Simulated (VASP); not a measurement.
Write the native input for VASP 6.6.1 that does the following.

* Task: single point
* Functional: PBE
* Dispersion: D3(BJ)
* Potentials or basis: VASP PAW PBE potentials, release 64 (Ti_sv)
* Cutoff: 400 eV
* k mesh: 15 × 15 × 1
* Occupations: methfessel-paxton, width 0.1 eV
* Spin: no spin polarisation
* Dipole correction: yes
* Further INCAR settings: ALGO = Normal; EDIFF = 1e-06; NBANDS = 32; NELMDL = -8

The structure of Ti lies in POSCAR:

```
Ti
1.0
    2.8856570693      0.0000000000      0.0000000000
   -1.4428285347      2.4990523286      0.0000000000
    0.0000000000      0.0000000000     28.3497085732
Ti
4
Direct
    0.3333333333      0.6666666667      0.2116423872
    0.6666666667      0.3333333333      0.2880537145
    0.3333333333      0.6666666667      0.3715527676
    0.6666666667      0.3333333333      0.4498778793
```

One way to write it, as run:

INCAR

```
SYSTEM = Ti
PREC     = Accurate       ! precision mode
ENCUT    = 400            ! plane-wave cutoff, eV
EDIFF    = 1E-6           ! SCF threshold, eV
ISMEAR   = 1              ! smearing method
SIGMA    = 0.1            ! smearing width, eV
LREAL    = .False.        ! projectors in reciprocal space
LASPH    = .True.         ! aspherical terms in the spheres
NELM     = 120            ! most SCF steps
ALGO     = Normal         ! electronic algorithm
ISIF     = 2              ! what is computed and relaxed
LWAVE    = .False.        ! write WAVECAR
LCHARG   = .False.        ! write CHGCAR
LDIPOL   = .True.       
IDIPOL   = 3            
DIPOL    = 0.5 0.5 0.330
GGA      = PE             ! functional
IVDW     = 12             ! dispersion correction
NBANDS   = 32             ! bands
GGA_COMPAT= .False.      
NELMDL   = -8
```

KPOINTS

```
regular mesh
0
Gamma
  15 15 1
  0 0 0
```

Potentials or basis: VASP PAW PBE potentials, release 64 (Ti_sv).

Command:

```console
$ cat potpaw_PBE.64/Ti_sv/POTCAR > POTCAR
$ mpirun -np 1 vasp_std > vasp.out
```

Results of the run:

```
Largest force              : 0.319 eV/Å
Band gap on the k mesh     : zero (bands 24 and 25 overlap by 1.16 eV)
Dispersion energy per atom : -0.470 eV
```

Wall time 4.7 min on 1 thread of Intel Xeon 8481C, with other jobs on the host, peak memory 0.32 GiB.
